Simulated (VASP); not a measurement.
# Mn3Si (Fm-3m) in VASP: a series of runs

The runs below take Mn3Si through single point, with PBEsol.

Program: VASP 6.6.1. These are calculated values, not measurements. Logs are shortened: lines on timing, memory, paths and dates and some standing lists are left out, and cuts for length are marked.

**1. The cell of the first run**

Symmetry: Fm-3m, No. 225, cubic system. Conventional cell: a = 5.722 Å, b = 5.722 Å, c = 5.722 Å, α = 90.00°, β = 90.00°, γ = 90.00°. Mn (site symmetry m-3m) has 8 Mn at 2.48 Å and 6 Si at 2.86 Å within 3.3 Å. Within 3.3 Å of Mn (site symmetry -43m) lie 10 Mn at 2.48 to 2.86 Å and 4 Si at 2.48 Å. Si (site symmetry m-3m) has 14 Mn at 2.48 to 2.86 Å within 3.3 Å.

**2. Single point, PBEsol, collinear spin**

Contents of INCAR:

```
SYSTEM = Mn3Si
PREC = Accurate
ENCUT = 500
EDIFF = 1E-6
ISMEAR = 1
SIGMA = 0.02
LREAL = .False.
LASPH = .True.
NELM = 200
ALGO = Normal
ISIF = 2
LWAVE = .False.
LCHARG = .False.
ISPIN = 2
MAGMOM = 2.23 0.14 0.14 0.01
LORBIT = 11
NUPDOWN = 2.4
LMAXMIX = 4
GGA = PS
NBANDS = 34
GGA_COMPAT = .False.
```

Contents of KPOINTS:

```
regular mesh
0
Gamma
  4 4 4
  0 0 0
```

Contents of POSCAR:

```
Mn3Si
1.0
    0.0000000000      2.8610000000      2.8610000000
    2.8610000000      0.0000000000      2.8610000000
    2.8610000000      2.8610000000      0.0000000000
Mn Si
3 1
Direct
    0.5000000000      0.5000000000      0.5000000000
    0.2500000000      0.2500000000      0.2500000000
    0.7500000000      0.7500000000      0.7500000000
    0.0000000000      0.0000000000      0.0000000000
```

Potentials or basis: VASP PAW PBE potentials, release 64 (Mn_pv, Si).

Command:

```sh
$ cat potpaw_PBE.64/Mn_pv/POTCAR potpaw_PBE.64/Si/POTCAR > POTCAR
$ mpirun -np 1 vasp_std > vasp.out
```

OUTCAR:

```text
SYSTEM = Mn3Si
   PREC = Accurate
   ENCUT = 500
   EDIFF = 1E-6
   ISMEAR = 1
   LREAL = .False.
   LASPH = .True.
   NELM = 200
   ISIF = 2
   ISPIN = 2
   LORBIT = 11
   NUPDOWN = 2.4
   GGA = PS

 ion  position               nearest neighbor table
   1  0.500  0.500  0.500-   2 2.48   2 2.48   2 2.48   3 2.48   3 2.48   3 2.48   3 2.48   2 2.48
                             4 2.86   4 2.86   4 2.86   4 2.86   4 2.86   4 2.86
   2  0.250  0.250  0.250-   4 2.48   4 2.48   4 2.48   1 2.48   1 2.48   1 2.48   4 2.48   1 2.48
                             3 2.86   3 2.86   3 2.86   3 2.86   3 2.86   3 2.86
   3  0.750  0.750  0.750-   1 2.48   1 2.48   1 2.48   4 2.48   4 2.48   4 2.48   4 2.48   1 2.48
                             2 2.86   2 2.86   2 2.86   2 2.86   2 2.86   2 2.86
   4  0.000  0.000  0.000-   3 2.48   3 2.48   3 2.48   2 2.48   2 2.48   2 2.48   3 2.48   2 2.48
                             1 2.86   1 2.86   1 2.86   1 2.86   1 2.86   1 2.86

  LATTYP: Found a face centered cubic cell.
 ALAT       =     5.7220000000

  Lattice vectors:

 A1 = (   0.0000000000,   2.8610000000,   2.8610000000)
 A2 = (   2.8610000000,   0.0000000000,   2.8610000000)
 A3 = (   2.8610000000,   2.8610000000,   0.0000000000)

Analysis of symmetry for initial positions (statically):
=====================================================================
 Subroutine PRICEL returns:
 Original cell was already a primitive cell.

 Routine SETGRP: Setting up the symmetry group for a
 face centered cubic supercell.

 Subroutine GETGRP returns: Found 48 space group operations
 (whereof 48 operations were pure point group operations)
 out of a pool of 48 trial point group operations.

The static configuration has the point symmetry O_h .

Analysis of symmetry for dynamics (positions and initial velocities):
=====================================================================
 Subroutine PRICEL returns:
 Original cell was already a primitive cell.

 Routine SETGRP: Setting up the symmetry group for a
 face centered cubic supercell.

 Subroutine GETGRP returns: Found 48 space group operations
 (whereof 48 operations were pure point group operations)
 out of a pool of 48 trial point group operations.

The dynamic configuration has the point symmetry O_h .

Analysis of structural, dynamic, and magnetic symmetry:
=====================================================================
 Subroutine PRICEL returns:
 Original cell was already a primitive cell.

 Routine SETGRP: Setting up the symmetry group for a
 face centered cubic supercell.

 Subroutine GETGRP returns: Found 48 space group operations
 (whereof 48 operations were pure point group operations)
 out of a pool of 48 trial point group operations.

The overall configuration has the point symmetry O_h .

 Subroutine INISYM returns: Found 48 space group operations
 (whereof 48 operations are pure point group operations),
 and found     1 'primitive' translations

----------------------------------------------------------------------------------------

                                     Primitive cell

  volume of cell :      46.8364

  direct lattice vectors                    reciprocal lattice vectors
     0.000000000  2.861000000  2.861000000    -0.174764069  0.174764069  0.174764069
     2.861000000  0.000000000  2.861000000     0.174764069 -0.174764069  0.174764069
     2.861000000  2.861000000  0.000000000     0.174764069  0.174764069 -0.174764069

  length of vectors
     4.046065002  4.046065002  4.046065002     0.302700246  0.302700246  0.302700246

  position of ions in fractional coordinates (direct lattice)
     0.500000000  0.500000000  0.500000000
     0.250000000  0.250000000  0.250000000
     0.750000000  0.750000000  0.750000000
     0.000000000  0.000000000  0.000000000

  ion indices of the primitive-cell ions
   primitive index   ion index
                 1           1
                 2           2
                 3           3
                 4           4

----------------------------------------------------------------------------------------

 KPOINTS: regular mesh

[... 22 lines left out ...]
 Following reciprocal coordinates:
            Coordinates               Weight
  0.000000  0.000000  0.000000      1.000000
  0.250000  0.000000  0.000000      8.000000
  0.500000  0.000000  0.000000      4.000000
  0.250000  0.250000  0.000000      6.000000
  0.500000  0.250000  0.000000     24.000000
 -0.250000  0.250000  0.000000     12.000000
  0.500000  0.500000  0.000000      3.000000
 -0.250000  0.500000  0.250000      6.000000
   k-points           NKPTS =      8   k-points in BZ     NKDIM =      8   number of bands    NBANDS=     34
   number of dos      NEDOS =    301   number of ions     NIONS =      4
   total plane-waves  NPLWV =  27000
   dimension x,y,z NGX =    30 NGY =   30 NGZ =   30
   dimension x,y,z NGXF=    60 NGYF=   60 NGZF=   60
   ions per type =               3   1
   NGX,Y,Z   is equivalent  to a cutoff of  12.33, 12.33, 12.33 a.u.
   NGXF,Y,Z  is equivalent  to a cutoff of  24.65, 24.65, 24.65 a.u.
 SYSTEM =  Mn3Si
   PREC   = accura    normal or accurate (medium, high low for compatibility)
   ISTART =      0    job   : 0-new  1-cont  2-samecut
   ICHARG =      2    charge: 1-file 2-atom 10-const
   ISPIN  =      2    spin polarized calculation?
   LNONCOLLINEAR =      F non collinear calculations
   LSORBIT =      F    spin-orbit coupling
   LASPH  =      T    aspherical Exc in radial PAW
   ENCUT  =  500.0 eV  36.75 Ry    6.06 a.u.   7.38  7.38  7.38*2*pi/ulx,y,z
   NELM   =    200;   NELMIN=  2; NELMDL= -5     # of ELM steps
   EDIFF  = 0.1E-05   stopping-criterion for ELM
   LREAL  =      F    real-space projection
   EDIFFG = 0.1E-04   stopping-criterion for IOM
   NSW    =      0    number of steps for IOM
   IBRION =     -1    ionic relax: 0-MD 1-quasi-New 2-CG
   NFREE  =      0    steps in history (QN), initial steepest desc. (CG)
   ISIF   =      2    stress and relaxation
   ISYM   =      2    0-nonsym 1-usesym 2-fastsym
   POTIM  = 0.5000    time-step for ionic-motion
   TEBEG  =    0.0;   TEEND  =   0.0 temperature during run
   PSTRESS=    0.0 pullay stress
   NELECT =      43.0000    total number of electrons
   NUPDOWN=       2.4000    fix difference up-down
   EMIN   =  10.00;   EMAX   =-10.00  energy-range for DOS
   EFERMI =   0.00;   METHOD = LEGACY
   ISMEAR =     1;   SIGMA  =   0.02  broadening in eV -4-tet -1-fermi 0-gaus
   EFERMI_NEDOS =   21; number of points for ismear=-14 and -15
   IALGO  =     38    algorithm
   IMIX   =      4    mixing-type and parameters
     AMIX     =   0.40;   BMIX     =  1.00
     AMIX_MAG =   1.60;   BMIX_MAG =  1.00
  volume/ion in A,a.u.               =      11.71        79.02
  Fermi-wavevector in a.u.,A,eV,Ry     =   1.591121  3.006782 34.445395  2.531665
  Thomas-Fermi vector in A             =   2.689710
   LORBIT       =     11    0 simple, 1 ext, 2 COOP (PROOUT), +10 PAW based schemes
   GGA     = PS    functional components
   LHFCALC =     F    Hartree Fock is set to
   AEXX    =    0.0000 exact exchange contribution
   IVDW    =     0    specifies the selected vdW correction
   LEPSILON=     F    determine dielectric tensor
   LRPA    =     F    only Hartree local field effects (RPA)
 spin polarized calculation
 Methfessel and Paxton  Order N= 1 SIGMA  =   0.02
  energy-cutoff  :      500.00
  volume of cell :       46.84
 maximum number of plane-waves:      1243
 NGX is ok and might be reduce to    30

 number of electron      43.0000044 magnetization       2.3999951

 Free energy of the ion-electron system (eV)
  ---------------------------------------------------
  ext. energy  EPLUGINS =         0.00000000
  ---------------------------------------------------
  free energy    TOTEN  =       -35.96054423 eV

  energy without entropy =      -35.95902611  energy(sigma->0) =      -35.96003819

 E-fermi :   9.9539     XC(G=0): -13.2531

 val. band max:        9.9611653346   @ k =   0.0000   0.0000   0.0000
 cond. band min:       9.9550741624   @ k =   0.2500   0.0000   0.0000
 fundamental gap:     -0.0060911722
 Fermi energy:         9.9883808718

 spin component 1

 k-point     1 :       0.0000    0.0000    0.0000
  band No.  band energies     occupation
      1     -38.7909      1.00000
      2     -38.7909      1.00000
      3     -38.7909      1.00000
      4     -37.6244      1.00000
      5     -37.6244      1.00000
      6     -37.6244      1.00000
[... 277 lines left out ...]
     32      18.0759      0.00000
     33      22.3648      0.00000
 Fermi energy:         9.9539072970

 spin component 2

 k-point     1 :       0.0000    0.0000    0.0000
  band No.  band energies     occupation
      1     -37.4825      1.00000
      2     -37.4825      1.00000
      3     -37.4825      1.00000
      4     -37.4261      1.00000
      5     -37.4261      1.00000
      6     -37.4261      1.00000
[... 277 lines left out ...]
     32      18.3251      0.00000
     33      22.3921      0.00000
 [bands above 33 left out]

------------------------ aborting loop because EDIFF is reached ----------------------------------------

  FORCE on cell =-STRESS in cart. coord.  units (eV):
  Direction    XX          YY          ZZ          XY          YZ          ZX
  --------------------------------------------------------------------------------------
  -------------------------------------------------------------------------------------
  Total       -5.6496246     -5.6496246     -5.6496246      0.0000000      0.0000000      0.0000000
  in kB     -193.2620604   -193.2620604   -193.2620604      0.0000000      0.0000000      0.0000000
  external PRESSURE =    -193.2620604 kB  Pullay stress =       0.0000000 kB

 VOLUME and BASIS-vectors are now :
 -----------------------------------------------------------------------------
  energy-cutoff  :      500.00
  volume of cell :       46.84
      direct lattice vectors                 reciprocal lattice vectors
     0.000000000  2.861000000  2.861000000    -0.174764069  0.174764069  0.174764069
     2.861000000  0.000000000  2.861000000     0.174764069 -0.174764069  0.174764069
     2.861000000  2.861000000  0.000000000     0.174764069  0.174764069 -0.174764069

 POSITION                                       TOTAL-FORCE (eV/Angst)
 -----------------------------------------------------------------------------------
      2.86100      2.86100      2.86100         0.000000      0.000000     -0.000000
      1.43050      1.43050      1.43050         0.000000      0.000000      0.000000
      4.29150      4.29150      4.29150        -0.000000     -0.000000     -0.000000
      0.00000      0.00000      0.00000         0.000000      0.000000     -0.000000
 -----------------------------------------------------------------------------------
    total drift:                                0.000000     -0.000000      0.000000

  FREE ENERGIE OF THE ION-ELECTRON SYSTEM (eV)
  ---------------------------------------------------
  free  energy   TOTEN  =       -35.9605442338 eV

  energy  without entropy=      -35.9590261110  energy(sigma->0) =      -35.96003819

 total charge

# of ion       s       p       d       tot
------------------------------------------
    1        0.374   6.352   5.089  11.815
    2        0.335   6.351   5.223  11.909
    3        0.335   6.351   5.223  11.909
    4        0.719   0.883   0.000   1.602
--------------------------------------------------
tot          1.763  19.937  15.534  37.234

 magnetization (x)

# of ion       s       p       d       tot
------------------------------------------
    1        0.012   0.022   2.057   2.091
    2       -0.001  -0.005   0.125   0.119
    3       -0.001  -0.005   0.125   0.119
    4        0.013  -0.007   0.000   0.006
--------------------------------------------------
tot          0.022   0.005   2.307   2.334
```

Wall time 58 s (1 thread of Intel Xeon 8481C, shared host); peak memory 0.19 GiB.

Results:

```
Free energy                                           : -35.9605 eV
Pressure                                              : -19.3 GPa
Net moment                                            : 2.40 μB per cell
Site moments                                          : Mn +2.09, +0.12 (each value once); Si +0.01 μB
Valence electrons inside the program's atomic spheres : Mn 11.81, 11.91 (each value once); Si 1.60
```

Caveat: the k points lie up to 0.48 Å⁻¹ apart; the PAW data sets were made with another functional, which shifts forces and pressure a little; the total moment is fixed, so each spin has its own Fermi level and the state may be an excited one.

**3. Single point, PBEsol, collinear spin**

Contents of INCAR:

```
SYSTEM = Mn3Si
PREC = Accurate
ENCUT = 500
EDIFF = 1E-6
ISMEAR = 1
SIGMA = 0.02
LREAL = .FALSE.
LASPH = .TRUE.
NELM = 200
ALGO = Normal
ISIF = 2
LWAVE = .FALSE.
LCHARG = .FALSE.
ISPIN = 2
MAGMOM = 2.05 2.79 2.79 -0.06
LORBIT = 11
NUPDOWN = 7.2
LMAXMIX = 4
GGA = PS
NBANDS = 34
GGA_COMPAT = .FALSE.
```

Contents of KPOINTS:

```
regular mesh
0
G
  4 4 4
  0 0 0
```

POSCAR is that of step 2.

Potentials or basis: VASP PAW PBE potentials, release 64 (Mn_pv, Si).

Command:

```sh
$ cat potpaw_PBE.64/Mn_pv/POTCAR potpaw_PBE.64/Si/POTCAR > POTCAR
$ mpirun -np 1 vasp_std > vasp.out
```

Wall time 54 s (1 thread of Intel Xeon 8481C, shared host); peak memory 0.18 GiB.

It converged, with:

```yaml
Free_energy: -35.1364 eV
Pressure: -0.2 GPa
Net_moment: 7.20 μB per cell
Site_moments: Mn +1.89, +2.60 (each value once); Si -0.07 μB
Valence_electrons_inside_the_program's_atomic_spheres: Mn 11.91, 11.88 (each value once); Si 1.63
```

Caveat: the k points lie up to 0.48 Å⁻¹ apart; the PAW data sets were made with another functional, which shifts forces and pressure a little; the total moment is fixed, so each spin has its own Fermi level and the state may be an excited one.
